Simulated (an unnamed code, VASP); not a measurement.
**Cu: VASP beside the unnamed code**

The input POSCAR:

```
Cu
1.0
    1.3916379497     -2.4998792103      0.0000000000
    1.3916379497      2.4998792103      0.0000000000
    0.0000000000      0.0000000000      4.7600633353
Cu
2
Direct
    0.6641465054      0.3358534946      0.2500000000
    0.3358534946      0.6641465054      0.7500000000
```

Contents of INCAR.step1:

```
  PREC = Accurate
  ENCUT = 600
  ISMEAR = 0
  SIGMA = 0.1
  LREAL = False
  LASPH = True
  NELM = 60
  GGA = PE
  ALGO = Normal
  EDIFF = 1E-4
  LWAVE = True
  LCHARG = False
```

Contents of INCAR.step2:

```
  PREC = Accurate
  ENCUT = 600
  EDIFF = 1E-7
  ISMEAR = 0
  SIGMA = 0.1
  LREAL = False
  LASPH = True
  NELM = 60
  ALGO = Normal
  ISIF = 3
  LWAVE = False
  LCHARG = False
  METAGGA = R2SCAN
  LMIXTAU = True
  IBRION = 2
  NSW = 80
  EDIFFG = -0.05
  ISTART = 1
```

File KPOINTS:

```
regular mesh
0
Gamma
  8 8 4
```

Input for the unnamed code:

```yaml
crystal:
  lattice:
    - [1.3916379497, -2.4998792103, 0.0]
    - [1.3916379497, 2.4998792103, 0.0]
    - [0.0, 0.0, 4.7600633353]
  atoms:
    - { symbol: Cu, position: [0.6641465054, 0.3358534946, 0.25] }
    - { symbol: Cu, position: [0.3358534946, 0.6641465054, 0.75] }
basis:
  ecutwfc: 500
kpoints:
  mp_grid: { grid: [8, 8, 4] }
hamiltonian:
  xc: r2scan
scf:
  occupations: { method: gaussian, width: 0.1 }
output:
  forces: true
  stress: true
  eigenvalues: true
relax:
  adjacent_minimum: "off"
  f_tol: 0.05
  max_steps: 60
  cell: { stress_tol: 0.5 }
```

Alike in both runs: task relaxation of cell and atoms; functional r2SCAN; k mesh 8 × 8 × 4; occupations gaussian, width 0.1 eV; no spin polarisation.

|  | VASP | unnamed code |
| --- | --- | --- |
| version | VASP 6.6.1 | unnamed code |
| potentials or method | VASP PAW PBE potentials, release 64 (Cu), cutoff 600 eV | scalar-relativistic, plane waves, PAW |
| valence electrons in the cell | 22 | 38 |

VASP gave:

| Item | Value |
| --- | --- |
| gap on the k mesh at the Fermi level, each at its own relaxed structure (eV) | none |
| relaxed volume (Å³/atom) | 11.55 |
| relaxed cell length with the largest relative difference (Å) | 4.090 |

Problem. What did the unnamed code give for the same quantities?

Solution. gap on the k mesh at the Fermi level, each at its own relaxed structure (eV): none; relaxed volume (Å³/atom): 11.47; relaxed cell length with the largest relative difference (Å): 4.071.

VASP's potentials were made for PBE, not for r2SCAN. A gap of «none» marks a metal or a gap that the smearing closes. VASP's potentials hold 22 valence electrons a cell and the unnamed code's 38, so a difference there can come from the potentials and not from the codes.

Noted on VASP's run: the volume moved by over 15 %.

Run times:

|  | VASP | unnamed code |
| --- | --- | --- |
| wall time | not given | 62 s |
| run on | 1 core | 1 thread |
| processor | Intel Xeon Platinum 8259CL (Skylake/Cascade Lake) | Arm Neoverse V1 |
| launch command | `mpirun -np 1 vasp_std > vasp.out` | `dft run input.yaml --threads 1 --pin off --max-ram 2560MiB --backend cpu --events-out ev --progress --plain --runs-dir out` |

Each time is that of a single run on a shared host, so it is rough. The unnamed code's time covers its whole relaxation, of 9 steps. The unnamed code was a development build. These times show the scale of the cost.
